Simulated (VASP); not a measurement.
Sn3Se, 4 atoms in the cell. The structure is tetragonal, space group P4mm (No. 99). The conventional cell has a = 4.753 Å, b = 4.753 Å, c = 4.753 Å, α = 90.00°, β = 90.00°, γ = 90.00°. Sn (site symmetry 2mm) has 4 Se at 3.07 to 3.68 Å and 8 Sn at 3.36 Å within 4.0 Å. Within 4.4 Å of Sn (site symmetry 4mm) lie 8 Sn at 3.36 Å and 4 Se at 3.39 Å. Within 4.0 Å of Se (site symmetry 4mm) lie 12 Sn at 3.07 to 3.68 Å.  This cell differs from its parent crystal: all Sn atoms moved +0.438 Å, as atom 1 along Cartesian [0 1 0].

- Program: VASP 6.6.1
- Task: single point
- Functional: PBE
- Potentials or basis: VASP PAW PBE potentials, release 64 (Sn_d, Se)
- Cutoff: 520 eV
- k mesh: 10 × 10 × 10
- Occupations: gaussian, width 0.15 eV
- Spin: no spin polarisation
- Dipole correction: no
- Further INCAR settings: ALGO = Normal; EDIFF = 1e-07; NBANDS = 32

Potentials or basis: VASP PAW PBE potentials, release 64 (Sn_d, Se).

Launch:

```console
$ cat potpaw_PBE.64/Sn_d/POTCAR potpaw_PBE.64/Se/POTCAR > POTCAR
$ mpirun -np 1 vasp_std > vasp.out
```

Hardware: 1 thread of Intel(R) Xeon(R) Platinum 8375C CPU @ 2.90GHz (Ice Lake) (shared host).

**Question.** How long does it take, and how much memory?

**Answer.** It took 3.9 min on 1 thread of Intel(R) Xeon(R) Platinum 8375C CPU @ 2.90GHz (Ice Lake) (shared host), peak memory 0.46 GiB. Counts: scf iterations 13, k points 126.
